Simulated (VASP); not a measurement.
A run of VASP 6.6.1 is set up as follows.

POSCAR

```
YP2
1.0
    4.2311850000      0.0000000000      0.0000000000
   -2.1155930000      3.6643150000      0.0000000000
    0.0000000000      0.0000000000      4.1248290000
P Y
2 1
Direct
    0.3333000000      0.6667000000      0.5000000000
    0.6666000000      0.3333000000      0.5000000000
    0.0000000000      0.0000000000      0.0000000000
```

INCAR.step1

```
SYSTEM = YP2
PREC = Accurate
ENCUT = 550
ISMEAR = -1
SIGMA = 0.1
LREAL = .FALSE.
LASPH = .TRUE.
NELM = 120
NBANDS = 18
GGA = PE
ALGO = Normal
EDIFF = 1E-5
LWAVE = .TRUE.
LCHARG = .FALSE.
GGA_COMPAT = .FALSE.
```

File INCAR.step2:

```
SYSTEM = YP2
PREC = Accurate
ENCUT = 550
EDIFF = 1E-6
ISMEAR = -1
SIGMA = 0.1
LREAL = .FALSE.
LASPH = .TRUE.
NELM = 120
ALGO = Normal
ISIF = 2
LWAVE = .FALSE.
LCHARG = .TRUE.
METAGGA = R2SCAN
LMIXTAU = .TRUE.
LELF = .TRUE.
LVHAR = .TRUE.
NBANDS = 18
ISTART = 1
GGA_COMPAT = .FALSE.
```

KPOINTS

```
Automatic mesh
0
G
  5 5 5
  0 0 0
```

Potentials or basis: VASP PAW PBE potentials, release 64 (P, Y_sv).

Command:

```bash
$ cat potpaw_PBE.64/P/POTCAR potpaw_PBE.64/Y_sv/POTCAR > POTCAR
$ cp INCAR.step1 INCAR
$ mpirun -np 1 vasp_std > vasp.out
$ cp INCAR.step2 INCAR
$ mpirun -np 1 vasp_std > vasp.out
```

(1) What does it give for the pressure?

(2) Estimate the band gap on the k mesh.

Answers

(1) -9.0 GPa.

(2) zero (an odd number of electrons rules out a gap without spin polarisation).

Caveat: the stress differs along the axes, from -17 to -5 GPa; the PAW data sets were made with another functional, which shifts forces and pressure a little; an odd number of electrons without spin polarisation forces a metal; a magnetic or distorted state may lie lower.

Timing: the r2SCAN single point behind this (3 atoms in its input) took 72 s (wall time) on one MPI rank of Intel Xeon 8481C. The host was shared with other jobs, which can slow a run.
